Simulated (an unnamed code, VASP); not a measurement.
Two plane-wave programs on Zn3GeO

File INCAR:

```
PREC = Accurate
ENCUT = 600
EDIFF = 1E-7
ISMEAR = 0
SIGMA = 0.1
LREAL = F
LASPH = T
NELM = 100
ALGO = Normal
ISIF = 3
LWAVE = F
LCHARG = F
GGA = PE
IBRION = 2
NSW = 90
EDIFFG = -0.04
```

KPOINTS

```
Automatic mesh
0
Gamma
  4 4 4
```

Contents of POSCAR:

```
Zn3GeO
1.0
    3.9346514400      0.0000000000      0.0000000000
    0.0000000000      3.9346514400      0.0000000000
    0.0000000000      0.0000000000      3.9346514400
Zn Ge O
3 1 1
Direct
    0.0000000000      0.5000000000      0.5000000000
    0.5000000000      0.0000000000      0.5000000000
    0.5000000000      0.5000000000      0.0000000000
    0.5000000000      0.5000000000      0.5000000000
    0.0000000000      0.0000000000      0.0000000000
```

Input for the unnamed code:

```yaml
crystal:
  lattice:
    - [3.93465144, 0.0, 0.0]
    - [0.0, 3.93465144, 0.0]
    - [0.0, 0.0, 3.93465144]
  atoms:
    - { symbol: Zn, position: [0.0, 0.5, 0.5] }
    - { symbol: Zn, position: [0.5, 0.0, 0.5] }
    - { symbol: Zn, position: [0.5, 0.5, 0.0] }
    - { symbol: Ge, position: [0.5, 0.5, 0.5] }
    - { symbol: O, position: [0.0, 0.0, 0.0] }
basis:
  ecutwfc: 420
kpoints:
  mp_grid: { grid: [4, 4, 4] }
hamiltonian:
  xc: pbe
scf:
  occupations: { method: gaussian, width: 0.1 }
  lower_state_search: "off"
output:
  forces: true
  stress: true
  eigenvalues: true
relax:
  adjacent_minimum: "off"
  f_tol: 0.04
  max_steps: 70
  cell: { stress_tol: 0.4 }
```

Change from the starting cell: species swapped into the RbPdCl3 type (Pm-3m, No. 221).

Alike in both runs: task relaxation of cell and atoms; functional PBE; k mesh 4 × 4 × 4; occupations gaussian, width 0.1 eV; no spin polarisation.

```csv
,VASP,unnamed code
version,VASP 6.6.1,unnamed code
potentials or method,"VASP PAW PBE potentials, release 64 (Zn, Ge_d, O), cutoff 600 eV","scalar-relativistic, plane waves, PAW"
valence electrons in the cell,56,56
```

```tsv
	VASP	unnamed code	unnamed code less VASP
gap on the k mesh at the Fermi level, each at its own relaxed structure (eV)	none	none	-
relaxed volume (Å³/atom)	20.19	20.47	+0.274
relaxed length of the cell vector where the two differ most in proportion (Å)	4.657	4.678	+0.0210
```

A gap of «none» marks a metal or a gap that the smearing closes.

The k mesh is coarse, so the values compare programs but aren't converged. Noted on VASP's run: the volume moved by over 15 %.

Time and hardware:

- unnamed code: 45 s of wall time on 1 thread of an Arm Neoverse N1, started by `dft run input.yaml --threads 1 --pin off --max-ram 2560MiB --backend cpu --events-out ev --progress --plain --runs-dir out`.

Each time is that of a single run on a host shared with other jobs, which can slow it. The unnamed code's time covers its whole relaxation, of 11 steps. The unnamed code was a development build.
